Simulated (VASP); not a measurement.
Here is a VASP 6.6.1 calculation.

The input POSCAR:

```
AlGa3N4
1.0
    4.2790680085      0.0000000000      0.0000000000
    0.0000000000      4.2790680085      0.0000000000
    0.0000000000      0.0000000000      4.2790680085
Al Ga N
1 3 4
Direct
    0.0000000000      0.0000000000      0.0000000000
    0.5000000000      0.5000000000      0.0000000000
    0.5000000000      0.0000000000      0.5000000000
    0.0000000000      0.5000000000      0.5000000000
    0.7555702833      0.7555702833      0.2444297167
    0.7555702833      0.2444297167      0.7555702833
    0.2444297167      0.7555702833      0.7555702833
    0.2444297167      0.2444297167      0.2444297167
```

File INCAR.step1:

```
PREC = Accurate
ENCUT = 1460
ISMEAR = 0
SIGMA = 0.02
LREAL = False
LASPH = True
NELM = 120
NBANDS = 41
GGA = PE
ALGO = Normal
EDIFF = 1E-5
LWAVE = True
LCHARG = False
GGA_COMPAT = False
```

The input INCAR.step2:

```
PREC = Accurate
ENCUT = 1460
EDIFF = 1E-6
ISMEAR = 0
SIGMA = 0.02
LREAL = False
LASPH = True
NELM = 120
ALGO = Normal
ISIF = 2
LWAVE = False
LCHARG = False
METAGGA = R2SCAN
LMIXTAU = True
NBANDS = 41
ISTART = 1
GGA_COMPAT = False
```

The input KPOINTS:

```
regular mesh
0
Gamma
  6 6 6
```

Potentials or basis: VASP PAW PBE potentials, release 64 (Al, Ga_d, N_h).

Launch:

```sh
$ cat potpaw_PBE.64/Al/POTCAR potpaw_PBE.64/Ga_d/POTCAR potpaw_PBE.64/N_h/POTCAR > POTCAR
$ cp INCAR.step1 INCAR
$ mpirun -np 1 vasp_std > vasp.out
$ cp INCAR.step2 INCAR
$ mpirun -np 1 vasp_std > vasp.out
```

Q: Predict the pressure.

A: 34.4 GPa.

Q: What does it give for the largest force?

A: 0.089 eV/Å.

Q: Predict the band gap on the k mesh.

A: 3.76 eV.

Forces in eV/Å, atoms in the order of the input:
```
Al   0.000  0.000  0.000
Ga   0.000  0.000  0.000
Ga   0.000  0.000  0.000
Ga   0.000  0.000  0.000
N    0.052  0.052 -0.052
N    0.052 -0.052  0.052
N   -0.052  0.052  0.052
N   -0.052 -0.052 -0.052
```

Caveat: the cell stands under pressure; the PAW data sets were made with another functional, which shifts forces and pressure a little. A k mesh can miss the band edges.

The r2SCAN single point behind this (8 atoms in its input) took 9.1 min (wall time) on one MPI rank of Intel Xeon 6975P-C (Granite Rapids). The host was shared with other jobs, which can slow a run.
